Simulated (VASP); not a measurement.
# C in VASP: single point with PBEsol+D4

Aim: the single point of C with PBEsol+D4.

Everything below comes from runs of VASP 6.6.1. Logs are shortened: lines on timing, memory, paths and dates and some standing lists are left out, and cuts for length are marked.

### Step 1. The cell of the first run

The cell holds a sheet with vacuum, 2 atoms: a = 2.457 Å, b = 2.457 Å, c = 23.800 Å, α = 90.00°, β = 90.00°, γ = 120.00°.

### Step 2. Single point, PBEsol+D4

Input file INCAR:

```
PREC = Accurate
ENCUT = 520
EDIFF = 1E-6
ISMEAR = 0
SIGMA = 0.03
LREAL = F
LASPH = T
NELM = 120
ALGO = Normal
ISIF = 2
LWAVE = F
LCHARG = F
LDIPOL = T
IDIPOL = 3
DIPOL = 0.5 0.5 0.294
GGA = PS
IVDW = 13
NBANDS = 11
GGA_COMPAT = F
NELMDL = -8
```

Input file KPOINTS:

```
Automatic mesh
0
Gamma
  18 18 1
```

Input file POSCAR:

```
C
1.0
    2.4568680625      0.0000000000      0.0000000000
   -1.2284340313      2.1277101559      0.0000000000
    0.0000000000      0.0000000000     23.8000000000
C
2
Direct
    0.3333333333      0.6666666667      0.2941176471
    0.6666666667      0.3333333333      0.2941176471
```

Potentials or basis: VASP PAW PBE potentials, release 64 (C).

The run is started by

```console
$ cat potpaw_PBE.64/C/POTCAR > POTCAR
$ mpirun -np 1 vasp_std > vasp.out
```

OUTCAR:

```text
PREC = Accurate
   ENCUT = 520
   EDIFF = 1E-6
   ISMEAR = 0
   LREAL = F
   LASPH = T
   NELM = 120
   ISIF = 2
   GGA = PS
   IVDW = 13
   NELMDL = -8

 ion  position               nearest neighbor table
   1  0.333  0.667  0.294-   2 1.42   2 1.42   2 1.42
   2  0.667  0.333  0.294-   1 1.42   1 1.42   1 1.42

  LATTYP: Found a hexagonal cell.
 ALAT       =     2.4568680625
 C/A-ratio  =     9.6871298721

  Lattice vectors:

 A1 = (   2.4568680625,   0.0000000000,   0.0000000000)
 A2 = (  -1.2284340313,   2.1277101559,   0.0000000000)
 A3 = (   0.0000000000,   0.0000000000,  23.8000000000)

Analysis of symmetry for initial positions (statically):
=====================================================================
 Subroutine PRICEL returns:
 Original cell was already a primitive cell.

 Routine SETGRP: Setting up the symmetry group for a
 hexagonal supercell.

 Subroutine GETGRP returns: Found 24 space group operations
 (whereof 12 operations were pure point group operations)
 out of a pool of 24 trial point group operations.

The static configuration has the point symmetry C_6v.
 The point group associated with its full space group is D_6h.

Analysis of symmetry for dynamics (positions and initial velocities):
=====================================================================
 Subroutine PRICEL returns:
 Original cell was already a primitive cell.

 Routine SETGRP: Setting up the symmetry group for a
 hexagonal supercell.

 Subroutine GETGRP returns: Found 24 space group operations
 (whereof 12 operations were pure point group operations)
 out of a pool of 24 trial point group operations.

The dynamic configuration has the point symmetry C_6v.
 The point group associated with its full space group is D_6h.

 Subroutine INISYM returns: Found 24 space group operations
 (whereof 12 operations are pure point group operations),
 and found     1 'primitive' translations

----------------------------------------------------------------------------------------

                                     Primitive cell

  volume of cell :     124.4146

  direct lattice vectors                    reciprocal lattice vectors
     2.456868062  0.000000000  0.000000000     0.407022264  0.234994413  0.000000000
    -1.228434031  2.127710156  0.000000000     0.000000000  0.469988827  0.000000000
     0.000000000  0.000000000 23.800000000     0.000000000  0.000000000  0.042016807

  length of vectors
     2.456868062  2.456868063 23.800000000     0.469988827  0.469988827  0.042016807

  position of ions in fractional coordinates (direct lattice)
     0.333333333  0.666666667  0.294117647
     0.666666667  0.333333333  0.294117647

  ion indices of the primitive-cell ions
   primitive index   ion index
                 1           1
                 2           2

----------------------------------------------------------------------------------------

 KPOINTS: Automatic mesh

Automatic generation of k-mesh.
 Grid dimensions read from file:
 generate k-points for:   18   18    1

 Generating k-lattice:

  Cartesian coordinates                     Fractional coordinates (reciprocal lattice)
     0.022612348  0.013055245  0.000000000     0.055555556 -0.000000000  0.000000000
     0.000000000  0.026110490  0.000000000     0.000000000  0.055555556  0.000000000
     0.000000000  0.000000000  0.042016807     0.000000000  0.000000000  1.000000000

  Length of vectors
     0.026110490  0.026110490  0.042016807

  Shift w.r.t. Gamma in fractional coordinates (k-lattice)
     0.000000000  0.000000000  0.000000000

 Subroutine IBZKPT returns following result:
 ===========================================

 Found     37 irreducible k-points:

 Following reciprocal coordinates:
            Coordinates               Weight
  0.000000  0.000000  0.000000      1.000000
  0.055556  0.000000  0.000000      6.000000
  0.111111  0.000000  0.000000      6.000000
  0.166667  0.000000  0.000000      6.000000
  0.222222  0.000000  0.000000      6.000000
  0.277778  0.000000  0.000000      6.000000
[... 16 lines left out ...]
  0.333333  0.111111  0.000000     12.000000
  0.388889  0.111111  0.000000     12.000000
 [... further k-points ...]
   k-points           NKPTS =     37   k-points in BZ     NKDIM =     37   number of bands    NBANDS=     11
   number of dos      NEDOS =    301   number of ions     NIONS =      2
   total plane-waves  NPLWV =  58320
   dimension x,y,z NGX =    18 NGY =   18 NGZ =  180
   dimension x,y,z NGXF=    36 NGYF=   36 NGZF=  360
   ions per type =               2
   NGX,Y,Z   is equivalent  to a cutoff of  12.18, 12.18, 12.57 a.u.
   NGXF,Y,Z  is equivalent  to a cutoff of  24.36, 24.36, 25.15 a.u.
 SYSTEM =  unknown system
   PREC   = accura    normal or accurate (medium, high low for compatibility)
   ISTART =      0    job   : 0-new  1-cont  2-samecut
   ICHARG =      2    charge: 1-file 2-atom 10-const
   ISPIN  =      1    spin polarized calculation?
   LNONCOLLINEAR =      F non collinear calculations
   LSORBIT =      F    spin-orbit coupling
   LASPH  =      T    aspherical Exc in radial PAW
   ENCUT  =  520.0 eV  38.22 Ry    6.18 a.u.   4.57  4.57 44.25*2*pi/ulx,y,z
   NELM   =    120;   NELMIN=  2; NELMDL= -8     # of ELM steps
   EDIFF  = 0.1E-05   stopping-criterion for ELM
   LREAL  =      F    real-space projection
[... 7 lines left out ...]
   TEBEG  =    0.0;   TEEND  =   0.0 temperature during run
   PSTRESS=    0.0 pullay stress
   NELECT =       8.0000    total number of electrons
   NUPDOWN=      -1.0000    fix difference up-down
   EMIN   =  10.00;   EMAX   =-10.00  energy-range for DOS
   EFERMI =   0.00;   METHOD = LEGACY
   ISMEAR =     0;   SIGMA  =   0.03  broadening in eV -4-tet -1-fermi 0-gaus
   EFERMI_NEDOS =   21; number of points for ismear=-14 and -15
   IALGO  =     38    algorithm
   IMIX   =      4    mixing-type and parameters
     AMIX     =   0.40;   BMIX     =  1.00
     AMIX_MAG =   1.60;   BMIX_MAG =  1.00
  volume/ion in A,a.u.               =      62.21       419.80
  Fermi-wavevector in a.u.,A,eV,Ry     =   0.655865  1.239405  5.852666  0.430159
  Thomas-Fermi vector in A             =   1.726876
   LORBIT       =      0    0 simple, 1 ext, 2 COOP (PROOUT), +10 PAW based schemes
   GGA     = PS    functional components
   LHFCALC =     F    Hartree Fock is set to
   AEXX    =    0.0000 exact exchange contribution
   IVDW    =    13    specifies the selected vdW correction
   LEPSILON=     F    determine dielectric tensor
   LRPA    =     F    only Hartree local field effects (RPA)
 non-spin polarized calculation
 Gauss-broadening in eV      SIGMA  =   0.03
  energy-cutoff  :      520.00
  volume of cell :      124.41
 maximum number of plane-waves:      3401
   NGX =  9   NGY =  9   NGZ = 89

 dipolmoment           0.000000      0.000000     -0.000000 electrons x Angstroem

 number of electron       7.9999997 magnetization

 dipolmoment           0.000000      0.000000      0.000002 electrons x Angstroem

 Free energy of the ion-electron system (eV)
  ---------------------------------------------------
  ext. energy  EPLUGINS =         0.00000000
  ---------------------------------------------------
  free energy    TOTEN  =       -19.28181873 eV

  energy without entropy =      -19.28160977  energy(sigma->0) =      -19.28171425

 E-fermi :  -3.0271     XC(G=0):  -1.8297

 val. band max:       -3.0271371948   @ k =   0.3333   0.3333   0.0000
 cond. band min:      -3.0271371895   @ k =   0.3333   0.3333   0.0000
 fundamental gap:      0.0000000053
 Fermi energy:        -3.0271371920

 k-point     1 :       0.0000    0.0000    0.0000
  band No.  band energies     occupation
      1     -22.6006      2.00000
      2     -10.7510      2.00000
      3      -6.0290      2.00000
      4      -6.0290      2.00000
      5       0.3424      0.00000
      6       1.1180      0.00000
      7       1.3455      0.00000
      8       1.9500      0.00000
      9       2.2839      0.00000
     10       3.4053      0.00000
     11       3.8363      0.00000

 k-point     2 :       0.0556    0.0000    0.0000
  band No.  band energies     occupation
      1     -22.5271      2.00000
      2     -10.6629      2.00000
      3      -6.3278      2.00000
      4      -6.1886      2.00000
      5       0.4419      0.00000
      6       1.2193      0.00000
      7       1.4479      0.00000
      8       2.0517      0.00000
      9       2.3855      0.00000
     10       3.5063      0.00000
     11       3.9366      0.00000

 k-point     3 :       0.1111    0.0000    0.0000
  band No.  band energies     occupation
      1     -22.3071      2.00000
      2     -10.3993      2.00000
      3      -7.1490      2.00000
      4      -6.6121      2.00000
      5       0.7404      0.00000
      6       1.5229      0.00000
      7       1.7550      0.00000
      8       2.3567      0.00000
      9       2.6901      0.00000
     10       3.8092      0.00000
     11       4.2373      0.00000

 k-point     4 :       0.1667    0.0000    0.0000
  band No.  band energies     occupation
      1     -21.9415      2.00000
      2      -9.9636      2.00000
      3      -8.3294      2.00000
      4      -7.1808      2.00000
      5       1.2378      0.00000
      6       2.0280      0.00000
      7       2.2668      0.00000
      8       2.8645      0.00000
      9       3.1978      0.00000
     10       4.3126      0.00000
     11       4.7334      0.00000

 k-point     5 :       0.2222    0.0000    0.0000
  band No.  band energies     occupation
      1     -21.4321      2.00000
      2      -9.7121      2.00000
      3      -9.3618      2.00000
      4      -7.7844      2.00000
      5       1.9333      0.00000
      6       2.7314      0.00000
      7       2.9833      0.00000
      8       3.5722      0.00000
      9       3.9073      0.00000
     10       4.9467      0.00000
     11       5.1467      0.00000
[... 211 lines left out ...]
 k-point    21 :       0.2222    0.1111    0.0000
  band No.  band energies     occupation
      1     -20.5673      2.00000
      2     -11.1707      2.00000
      3      -9.1789      2.00000
      4      -8.3538      2.00000
      5       3.1251      0.00000
      6       3.2015      0.00000
      7       3.9524      0.00000
      8       4.2119      0.00000
      9       4.7930      0.00000
     10       5.1259      0.00000
     11       6.1337      0.00000

 k-point    22 :       0.2778    0.1111    0.0000
  band No.  band energies     occupation
      1     -19.7845      2.00000
      2     -12.5672      2.00000
      3      -9.6926      2.00000
      4      -7.4700      2.00000
      5       1.7410      0.00000
      6       4.2098      0.00000
      7       5.0449      0.00000
      8       5.3370      0.00000
      9       5.9029      0.00000
     10       5.9642      0.00000
     11       6.2680      0.00000

 k-point    23 :       0.3333    0.1111    0.0000
  band No.  band energies     occupation
      1     -18.8763      2.00000
      2     -13.9541      2.00000
      3     -10.0651      2.00000
      4      -6.5032      2.00000
      5       0.3142      0.00000
      6       5.4596      0.00000
      7       5.8498      0.00000
      8       6.3280      0.00000
      9       6.6697      0.00000
     10       7.2074      0.00000
     11       7.5692      0.00000

 k-point    24 :       0.3889    0.1111    0.0000
  band No.  band energies     occupation
      1     -17.8697      2.00000
      2     -15.2619      2.00000
      3     -10.2910      2.00000
      4      -5.5906      2.00000
      5      -0.8928      0.00000
      6       5.7004      0.00000
      7       6.9598      0.00000
      8       7.7641      0.00000
      9       8.2035      0.00000
     10       8.6877      0.00000
     11       9.0828      0.00000

 [... further k-points ...]

------------------------ aborting loop because EDIFF is reached ----------------------------------------

 vacuum level on the upper side and lower side of the slab       (xc-potential included)        -0.010        -0.010

  DFT-D4 for vdW energy calculation

  Edisp (eV):   -0.09775

  FORCE on cell =-STRESS in cart. coord.  units (eV):
  Direction    XX          YY          ZZ          XY          YZ          ZX
  --------------------------------------------------------------------------------------
  -------------------------------------------------------------------------------------
  Total       0.12327     0.12327    -0.01069    -0.00000    -0.00000    -0.00000
  in kB       1.58738     1.58738    -0.13760    -0.00000    -0.00000    -0.00000
  external pressure =        1.01 kB  Pullay stress =        0.00 kB

 VOLUME and BASIS-vectors are now :
 -----------------------------------------------------------------------------
  energy-cutoff  :      520.00
  volume of cell :      124.41
      direct lattice vectors                 reciprocal lattice vectors
     2.456868062  0.000000000  0.000000000     0.407022264  0.234994413  0.000000000
    -1.228434031  2.127710156  0.000000000     0.000000000  0.469988827  0.000000000
     0.000000000  0.000000000 23.800000000     0.000000000  0.000000000  0.042016807

 POSITION                                       TOTAL-FORCE (eV/Angst)
 -----------------------------------------------------------------------------------
     -0.00000      1.41847      7.00000        -0.000000     -0.000000     -0.000000
      1.22843      0.70924      7.00000         0.000000      0.000000      0.000000
 -----------------------------------------------------------------------------------
    total drift:                                0.000000      0.000000      0.000019

  FREE ENERGIE OF THE ION-ELECTRON SYSTEM (eV)
  ---------------------------------------------------
  free  energy   TOTEN  =       -19.3795653903 eV

  energy  without entropy=      -19.3793564312  energy(sigma->0) =      -19.37946091

 vacuum level on the upper side and lower side of the slab         1.262         1.262
```

It took 61 s on 1 thread of AMD EPYC 7R13 (Zen 3), shared host; peak memory 0.2 GiB.

Results:

```yaml
Free_energy: -19.3796 eV
Band_gap_on_the_k_mesh: zero (filled and empty bands touch)
Dispersion_energy_per_atom: -0.049 eV
```

Caveat: the PAW data sets were made with another functional, which shifts forces and pressure a little.
